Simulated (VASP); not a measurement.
# C2H6 in VASP: further runs, part 2 of 2

VASP 6.6.1. The steps go on from the part before.

### 3 Single point, revPBE+D3(BJ)

INCAR reads:

```
SYSTEM = H3C
  PREC = Accurate
  ENCUT = 520
  EDIFF = 1E-6
  ISMEAR = 0
  SIGMA = 0.005
  LREAL = .FALSE.
  LASPH = .TRUE.
  NELM = 120
  ALGO = Normal
  ISIF = 2
  LWAVE = .FALSE.
  LCHARG = .FALSE.
  GGA = RE
  IVDW = 12
  NBANDS = 17
  GGA_COMPAT = .FALSE.
  NELMDL = -8
```

KPOINTS reads:

```
regular mesh
0
G
  1 1 1
  0 0 0
```

POSCAR reads:

```
H3C
1.0
   13.0840340850      0.0000000000      0.0000000000
    0.0000000000     13.5840340850      0.0000000000
    0.0000000000      0.0000000000     14.0840340850
C H
2 6
Direct
    0.5593326700      0.5133833000      0.5063818900
    0.4449241100      0.4961193500      0.4927053900
    0.5750977100      0.5520009700      0.5733316800
    0.6017809900      0.4436349700      0.5079718900
    0.5913683400      0.5581417700      0.4486433500
    0.4128707200      0.4514238700      0.5504837500
    0.4291657900      0.4574443200      0.4257960500
    0.4024888900      0.5658810000      0.4910565100
```

Potentials or basis: VASP PAW PBE potentials, release 64 (C, H).

Launch:

```sh
cat potpaw_PBE.64/C/POTCAR potpaw_PBE.64/H/POTCAR > POTCAR
mpirun -np 1 vasp_gam > vasp.out
```

OUTCAR:

```text
SYSTEM = H3C
   PREC = Accurate
   ENCUT = 520
   EDIFF = 1E-6
   ISMEAR = 0
   LREAL = .FALSE.
   LASPH = .TRUE.
   NELM = 120
   ISIF = 2
   GGA = RE
   IVDW = 12
   NELMDL = -8
 IVDW          = 12

 ion  position               nearest neighbor table
   1  0.559  0.513  0.506-   5 1.10   4 1.10   3 1.10   2 1.53
   2  0.445  0.496  0.493-   7 1.10   6 1.10   8 1.10   1 1.53
   3  0.575  0.552  0.573-   1 1.10
   4  0.602  0.444  0.508-   1 1.10
   5  0.591  0.558  0.449-   1 1.10
   6  0.413  0.451  0.550-   2 1.10
   7  0.429  0.457  0.426-   2 1.10
   8  0.402  0.566  0.491-   2 1.10

  LATTYP: Found a simple orthorhombic cell.
 ALAT       =    13.0840340850
 B/A-ratio  =     1.0382145137
 C/A-ratio  =     1.0764290274

  Lattice vectors:

 A1 = (  13.0840340850,   0.0000000000,   0.0000000000)
 A2 = (   0.0000000000,  13.5840340850,   0.0000000000)
 A3 = (   0.0000000000,   0.0000000000,  14.0840340850)

Analysis of symmetry for initial positions (statically):
=====================================================================
 Subroutine PRICEL returns:
 Original cell was already a primitive cell.

 Routine SETGRP: Setting up the symmetry group for a
 simple orthorhombic supercell.

 Subroutine GETGRP returns: Found  1 space group operations
 (whereof  1 operations were pure point group operations)
 out of a pool of  8 trial point group operations.

The static configuration has the point symmetry C_1 .

Analysis of symmetry for dynamics (positions and initial velocities):
=====================================================================
 Subroutine PRICEL returns:
 Original cell was already a primitive cell.

[... 115 lines left out ...]
     AMIX_MAG =   1.60;   BMIX_MAG =  1.00
  volume/ion in A,a.u.               =     312.90      2111.56
  Fermi-wavevector in a.u.,A,eV,Ry     =   0.290593  0.549141  1.148934  0.084444
  Thomas-Fermi vector in A             =   1.149467
   LORBIT       =      0    0 simple, 1 ext, 2 COOP (PROOUT), +10 PAW based schemes
   GGA     = RE    functional components
   LHFCALC =     F    Hartree Fock is set to
   AEXX    =    0.0000 exact exchange contribution
   IVDW    =    12    specifies the selected vdW correction
   LEPSILON=     F    determine dielectric tensor
   LRPA    =     F    only Hartree local field effects (RPA)
 non-spin polarized calculation
 Gauss-broadening in eV      SIGMA  =   0.01
  energy-cutoff  :      520.00
  volume of cell :     2503.21
 maximum number of plane-waves:     33710
 NGX is ok and might be reduce to    98

 number of electron      13.9999998 magnetization

 Free energy of the ion-electron system (eV)
  ---------------------------------------------------
  ext. energy  EPLUGINS =         0.00000000
  ---------------------------------------------------
  free energy    TOTEN  =       -40.33141184 eV

  energy without entropy =      -40.33141184  energy(sigma->0) =      -40.33141184

 E-fermi :  -7.9895     XC(G=0):  -0.4434

 val. band max:       -8.0149084439   @ k =   0.0000   0.0000   0.0000
 cond. band min:      -0.4924647195   @ k =   0.0000   0.0000   0.0000
 fundamental gap:      7.5224437244
 Fermi energy:        -7.9895101167

 k-point     1 :       0.0000    0.0000    0.0000
  band No.  band energies     occupation
      1     -18.4428      2.00000
      2     -14.9285      2.00000
      3     -10.3720      2.00000
      4     -10.3720      2.00000
      5      -8.7574      2.00000
      6      -8.0150      2.00000
[... 9 lines left out ...]
     16       1.2317      0.00000
     17       1.2371      0.00000

------------------------ aborting loop because EDIFF is reached ----------------------------------------

 Edisp (eV)   -0.24874

 E8    (eV) :    -0.1392

  FORCE on cell =-STRESS in cart. coord.  units (eV):
  Direction    XX          YY          ZZ          XY          YZ          ZX
  --------------------------------------------------------------------------------------
  -------------------------------------------------------------------------------------
  Total       0.20416     0.05291     0.05359     0.02501     0.00295     0.01958
  in kB       0.13067     0.03387     0.03430     0.01601     0.00189     0.01253
  external pressure =        0.07 kB  Pullay stress =        0.00 kB

 VOLUME and BASIS-vectors are now :
 -----------------------------------------------------------------------------
  energy-cutoff  :      520.00
  volume of cell :     2503.21
      direct lattice vectors                 reciprocal lattice vectors
    13.084034085  0.000000000  0.000000000     0.076429027  0.000000000  0.000000000
     0.000000000 13.584034085  0.000000000     0.000000000  0.073615834  0.000000000
     0.000000000  0.000000000 14.084034085     0.000000000  0.000000000  0.071002384

 POSITION                                       TOTAL-FORCE (eV/Angst)
 -----------------------------------------------------------------------------------
      7.31833      6.97382      7.13190         0.124330      0.020840      0.018807
      5.82140      6.73930      6.93928        -0.124816     -0.017034     -0.013947
      7.52460      7.49840      8.07482         0.007443      0.024702      0.044447
      7.87372      6.02635      7.15429         0.025370     -0.047541      0.000629
      7.73748      7.58182      6.31871         0.018906      0.029777     -0.041155
      5.40201      6.13216      7.75303        -0.018406     -0.029664      0.040218
      5.61522      6.21394      5.99693        -0.008467     -0.026094     -0.048091
      5.26618      7.68695      6.91606        -0.024360      0.045015     -0.000909
 -----------------------------------------------------------------------------------
    total drift:                               -0.000240     -0.000028      0.000174

  FREE ENERGIE OF THE ION-ELECTRON SYSTEM (eV)
  ---------------------------------------------------
  free  energy   TOTEN  =       -40.5801502389 eV

  energy  without entropy=      -40.5801502389  energy(sigma->0) =      -40.58015024
```

OSZICAR:

```text
N       E                     dE             d eps       ncg     rms          rms(c)
DAV:   1     0.562781050076E+02    0.56278E+02   -0.33486E+03    50   0.404E+02
DAV:   2    -0.352282791263E+02   -0.91506E+02   -0.90813E+02    59   0.999E+01
DAV:   3    -0.451553934508E+02   -0.99271E+01   -0.98723E+01    51   0.423E+01
[... 21 lines left out ...]
DAV:  25    -0.403314031239E+02   -0.95688E-05   -0.21256E-07    44   0.160E-03    0.648E-04
DAV:  26    -0.403314075103E+02   -0.43864E-05   -0.13535E-07    50   0.132E-03    0.400E-04
DAV:  27    -0.403314098537E+02   -0.23434E-05   -0.51604E-08    50   0.836E-04    0.387E-04
DAV:  28    -0.403314113868E+02   -0.15331E-05   -0.19943E-08    34   0.564E-04    0.116E-04
DAV:  29    -0.403314118362E+02   -0.44942E-06   -0.51929E-09    34   0.429E-04
   1 F= -.40580150E+02 E0= -.40580150E+02  d E =-.323724E-13
```

stdout:

```text
POSCAR found type information on POSCAR C H
 POSCAR found :  2 types and       8 ions
 scaLAPACK will be used
 -----------------------------------------------------------------------------
|                                                                             |
|                                                                             |
|     You enforced a specific xc type in the INCAR file but a different       |
|     I HOPE YOU KNOW WHAT YOU ARE DOING!                                     |
|                                                                             |
 -----------------------------------------------------------------------------

 LDA part: xc-table for (Slater+PW92), standard interpolation
 POSCAR, INCAR and KPOINTS ok, starting setup
 FFT: planning ... GRIDC
 FFT: planning ... GRID_SOFT
 FFT: planning ... GRID
 WAVECAR not read
 entering main loop
```

It took 5.6 min on 1 thread of Intel Xeon (Emerald Rapids), shared host; peak memory 1.6 GiB.

What came out:

| Item | Value |
| --- | --- |
| Free energy | -40.5802 eV |
| Largest force | 0.127 eV/Å |
| Gap between the frontier levels | 7.52 eV |
| Dispersion energy per atom | -0.031 eV |

Forces on the atoms (eV/Å):
```
C    0.124  0.021  0.019
C   -0.125 -0.017 -0.014
H    0.007  0.025  0.044
H    0.025 -0.048  0.001
H    0.019  0.030 -0.041
H   -0.018 -0.030  0.040
H   -0.008 -0.026 -0.048
H   -0.024  0.045 -0.001
```

Caveat: the PAW data sets were made with another functional, which shifts forces and pressure a little.

### 4 Single point, PBE+D4

INCAR reads:

```
ALGO = Normal
EDIFF = 1E-6
ENCUT = 520
GGA = PE
GGA_COMPAT = F
ISIF = 2
ISMEAR = 0
IVDW = 13
LASPH = T
LCHARG = F
LREAL = F
LWAVE = F
NBANDS = 17
NELM = 120
NELMDL = -8
PREC = Accurate
SIGMA = 0.005
```

KPOINTS reads:

```
k-points
0
Gamma
  1 1 1
```

POSCAR is that of step 3.

Launch:

```sh
cat potpaw_PBE.64/C/POTCAR potpaw_PBE.64/H/POTCAR > POTCAR
mpirun -np 1 vasp_gam > vasp.out
```

Wall time 3.9 min (1 thread of Intel Xeon 8481C, shared host); peak memory 1.6 GiB.

Results (log left out):

```yaml
Free_energy: -40.5813 eV
Largest_force: 0.028 eV/Å
Gap_between_the_frontier_levels: 7.59 eV
Dispersion_energy_per_atom: -0.009 eV
```

Forces in eV/Å, atoms in the order of the input:
```
C    0.000  0.001  0.003
C    0.000  0.002  0.002
H    0.007  0.012  0.020
H    0.016 -0.022  0.001
H    0.013  0.015 -0.019
H   -0.012 -0.014  0.018
H   -0.008 -0.013 -0.024
H   -0.015  0.019 -0.001
```

Levels at points of the mesh, in eV from the valence-band top:
| k point | band 3 | band 4 | band 5 | band 6 | band 7 | band 8 | band 9 | band 10 | band 11 | band 12 |
| --- | --- | --- | --- | --- | --- | --- | --- | --- | --- | --- |
| (0.00, 0.00, 0.00) | -2.38 | -2.38 | -0.78 | 0.00 | 0.00 | 7.59 | 8.31 | 8.42 | 8.46 | 8.49 |

### 5 Single point, PBE+D3(BJ)

INCAR reads:

```
  PREC = Accurate
  ENCUT = 520
  EDIFF = 1E-6
  ISMEAR = 0
  SIGMA = 0.005
  LREAL = F
  LASPH = T
  NELM = 120
  ALGO = Normal
  ISIF = 2
  LWAVE = F
  LCHARG = F
  GGA = PE
  IVDW = 12
  NBANDS = 17
  GGA_COMPAT = F
  NELMDL = -8
```

KPOINTS reads:

```
Automatic mesh
0
Gamma
  1 1 1
```

POSCAR is that of step 4.

Potentials or basis: VASP PAW PBE potentials, release 64 (C, H).

Launch:

```sh
cat potpaw_PBE.64/C/POTCAR potpaw_PBE.64/H/POTCAR > POTCAR
mpirun -np 1 vasp_gam > vasp.out
```

OUTCAR:

```text
PREC = Accurate
   ENCUT = 520
   EDIFF = 1E-6
   ISMEAR = 0
   LREAL = F
   LASPH = T
   NELM = 120
   ISIF = 2
   GGA = PE
   IVDW = 12
   NELMDL = -8
 IVDW          = 12

 ion  position               nearest neighbor table
   1  0.559  0.513  0.506-   5 1.10   4 1.10   3 1.10   2 1.53
   2  0.445  0.496  0.493-   7 1.10   6 1.10   8 1.10   1 1.53
   3  0.575  0.552  0.573-   1 1.10
   4  0.602  0.444  0.508-   1 1.10
[... 215 lines left out ...]
  -------------------------------------------------------------------------------------
  Total      -0.03578    -0.03645    -0.03454     0.00083    -0.00016    -0.00029
  in kB      -0.02290    -0.02333    -0.02210     0.00053    -0.00010    -0.00019
  external pressure =       -0.02 kB  Pullay stress =        0.00 kB

 VOLUME and BASIS-vectors are now :
 -----------------------------------------------------------------------------
  energy-cutoff  :      520.00
  volume of cell :     2503.21
      direct lattice vectors                 reciprocal lattice vectors
    13.084034085  0.000000000  0.000000000     0.076429027  0.000000000  0.000000000
     0.000000000 13.584034085  0.000000000     0.000000000  0.073615834  0.000000000
     0.000000000  0.000000000 14.084034085     0.000000000  0.000000000  0.071002384

 POSITION                                       TOTAL-FORCE (eV/Angst)
 -----------------------------------------------------------------------------------
      7.31833      6.97382      7.13190         0.001867      0.001637      0.003043
      5.82140      6.73930      6.93928        -0.002338      0.002166      0.001812
      7.52460      7.49840      8.07482         0.004718      0.010490      0.018432
      7.87372      6.02635      7.15429         0.012863     -0.020519      0.000397
      7.73748      7.58182      6.31871         0.010218      0.013235     -0.017979
      5.40201      6.13216      7.75303        -0.009721     -0.013151      0.017048
      5.61522      6.21394      5.99693        -0.005742     -0.011873     -0.022102
      5.26618      7.68695      6.91606        -0.011866      0.018016     -0.000651
 -----------------------------------------------------------------------------------
    total drift:                               -0.000241     -0.000034      0.000170

  FREE ENERGIE OF THE ION-ELECTRON SYSTEM (eV)
  ---------------------------------------------------
  free  energy   TOTEN  =       -40.5978721834 eV

  energy  without entropy=      -40.5978721834  energy(sigma->0) =      -40.59787218
```

It took 2.7 min on 1 thread of Intel Xeon 8481C, shared host; peak memory 1.6 GiB.

What came out:

```yaml
Free_energy: -40.5979 eV
Largest_force: 0.026 eV/Å
Gap_between_the_frontier_levels: 7.59 eV
Dispersion_energy_per_atom: -0.011 eV
```

Forces on the atoms (eV/Å):
```
C    0.002  0.002  0.003
C   -0.002  0.002  0.002
H    0.005  0.010  0.018
H    0.013 -0.021  0.000
H    0.010  0.013 -0.018
H   -0.010 -0.013  0.017
H   -0.006 -0.012 -0.022
H   -0.012  0.018 -0.001
```

### 6 Summary

```tsv
level	potentials or basis	gap on the mesh (eV)	largest force (eV/Å)
LDA	VASP PAW LDA potentials, release 64 (C, H)	7.59	0.51
revPBE+D3(BJ)	VASP PAW PBE potentials, release 64 (C, H)	7.52	0.13
PBE+D4	VASP PAW PBE potentials, release 64 (C, H)	7.59	0.03
PBE+D3(BJ)	VASP PAW PBE potentials, release 64 (C, H)	7.59	0.03
```

Alike in all rows: task single point; no spin polarisation; cell as given; k mesh 1 × 1 × 1; cutoff (eV) 520; smearing gaussian 0.005 eV.

Caveats: the PAW data sets were made with another functional, which shifts forces and pressure a little (at least some runs).

Absolute energies hang on the potentials; compare differences alone.
